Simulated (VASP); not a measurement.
## Al31CrP32 (a cell with a defect): single point with PBEsol

The system is Al31CrP32 (a cell with a defect).

```
Al Cr P
1.0
    10.94000    0.00000    0.00000
     0.00000   10.94000    0.00000
     0.00000    0.00000   10.94000
Al Cr P
31 1 32
Cartesian
  0.0031 10.9380 0.0033
  0.0057 0.0009 5.4769
  0.0068 5.4706 0.0077
  0.0003 5.4660 5.4715
  5.4754 0.0012 0.0078
  5.4708 10.9351 5.4714
  5.4711 5.4661 10.9395
  2.7396 2.7342 0.0027
  2.7549 2.7498 5.4860
  2.7439 8.1987 0.0026
  2.7546 8.1678 5.4580
  8.2037 2.7384 0.0027
  8.1727 2.7494 5.4578
  8.2031 8.1984 0.0022
  8.1913 8.1865 5.4732
  2.7390 10.9377 2.7411
  2.7427 10.9376 8.2048
  2.7558 5.4809 2.7569
  2.7538 5.4524 8.1736
  8.2033 10.9381 2.7440
  8.2027 10.9375 8.2044
  8.1718 5.4532 2.7556
  8.1914 5.4691 8.1918
  0.0004 2.7356 2.7402
  0.0017 2.7395 8.2047
  0.0022 8.2001 2.7436
  10.9400 8.1988 8.2044
  5.4853 2.7530 2.7566
  5.4554 2.7506 8.1735
  5.4557 8.1680 2.7557
  5.4736 8.1876 8.1915
  5.4877 5.4829 5.4902
  1.3710 1.3671 1.3726
  1.3779 1.3739 6.8462
  1.3789 6.8408 1.3798
  1.3673 6.8361 6.8417
  6.8449 1.3749 1.3796
  6.8393 1.3641 6.8415
  6.8394 6.8362 1.3688
  6.7971 6.7928 6.7977
  4.1062 4.1023 1.3721
  4.1727 4.1694 6.7582
  4.1098 9.5682 1.3769
  4.1012 9.5661 6.8361
  9.5714 4.1066 1.3768
  9.5701 4.0971 6.8361
  9.5743 9.5706 1.3724
  9.5704 9.5670 6.8377
  4.1069 1.3682 4.1070
  4.1107 1.3702 9.5740
  4.1750 6.7515 4.1766
  4.1021 6.8307 9.5700
  9.5727 1.3706 4.1116
  9.5749 1.3675 9.5755
  9.5707 6.8308 4.1019
  9.5718 6.8314 9.5733
  1.3720 4.1014 4.1070
  1.3756 4.1060 9.5738
  1.3757 9.5682 4.1122
  1.3718 9.5695 9.5755
  6.7573 4.1705 4.1768
  6.8354 4.0967 9.5701
  6.8353 9.5652 4.1019
  6.8365 9.5674 9.5728
```

```yaml
Program: VASP 6.6.1
Task: single point
Functional: PBEsol
Potentials_or_basis: VASP PAW PBE potentials, release 64 (Al, Cr_pv, P)
Cutoff: 400 eV
k_mesh: 1 × 1 × 1, shifted
Occupations: fermi-dirac, width 0.05 eV
Spin: no spin polarisation
Dipole_correction: no
Charge: -1
Further_INCAR_settings: LREAL = Auto; ALGO = Normal; EDIFF = 1e-06; NBANDS = 170; ISYM = 0; NELECT = 266.0
```

```
Largest force : 0.139 eV/Å
```

Forces in eV/Å, atoms in the order of the input:
```
Al  -0.003  0.001 -0.001
Al   0.000  0.001  0.021
Al  -0.003  0.022  0.002
Al  -0.008  0.011  0.007
Al   0.023  0.001  0.001
Al   0.008 -0.003  0.007
Al   0.008  0.010 -0.002
Al   0.029  0.033  0.000
Al   0.029  0.033 -0.050
Al   0.018  0.027 -0.007
Al   0.051  0.055 -0.003
Al   0.027  0.023 -0.008
Al   0.057  0.052 -0.002
Al   0.025  0.026 -0.007
Al   0.005  0.003  0.040
Al   0.033  0.002  0.029
Al   0.020 -0.008  0.028
Al   0.029 -0.051  0.027
Al   0.052 -0.003  0.058
Al   0.028 -0.010  0.019
Al   0.024 -0.006  0.023
Al   0.056 -0.006  0.053
Al   0.005  0.037  0.008
Al   0.006  0.027  0.029
Al  -0.006  0.015  0.027
Al  -0.008  0.026  0.022
Al  -0.003  0.025  0.025
Al  -0.048  0.024  0.029
Al  -0.002  0.046  0.059
Al  -0.002  0.055  0.052
Al   0.037  0.004  0.007
Cr   0.012  0.011  0.013
P   -0.014 -0.010 -0.010
P   -0.024 -0.023 -0.026
P   -0.021 -0.029 -0.023
P   -0.026 -0.031 -0.034
P   -0.031 -0.025 -0.021
P   -0.028 -0.028 -0.032
P   -0.032 -0.032 -0.026
P   -0.080 -0.080 -0.080
P   -0.024 -0.022 -0.006
P   -0.020 -0.020  0.102
P   -0.017 -0.033 -0.006
P   -0.021 -0.016 -0.015
P   -0.031 -0.018 -0.011
P   -0.015 -0.021 -0.018
P   -0.011 -0.011 -0.009
P    0.010  0.011 -0.012
P   -0.024 -0.012 -0.025
P   -0.019 -0.004 -0.036
P   -0.026  0.110 -0.026
P   -0.024 -0.012 -0.013
P   -0.035 -0.005 -0.017
P   -0.011 -0.011 -0.012
P   -0.013 -0.013 -0.021
P    0.007 -0.011  0.007
P   -0.008 -0.024 -0.023
P   -0.006 -0.020 -0.031
P   -0.007 -0.036 -0.019
P   -0.010 -0.011 -0.012
P    0.105 -0.024 -0.028
P   -0.013 -0.021 -0.012
P   -0.017 -0.010 -0.021
P   -0.012  0.009  0.010
```

Levels at points of the mesh, in eV from the Fermi level:
```tsv
k point	band 129	band 130	band 131	band 132	band 133	band 134	band 135	band 136	band 137	band 138
(0.25, 0.25, 0.25)	-1.96	-1.73	-1.73	-0.19	-0.19	0.14	0.30	0.30	0.59	0.70
```

Wall time 25 min on 1 thread of AMD EPYC 7R13 Processor (Zen 3), with other jobs on the host, peak memory 0.93 GiB.

Caveat: the cell carries a net charge on a neutralising background, which shifts energy and pressure; the cell is charged against a uniform background, so pressure and absolute levels hang on convention; the PAW data sets were made with another functional, which shifts forces and pressure a little. Spin polarisation is off, so any magnetic state and its effect on volume and gap are missing.
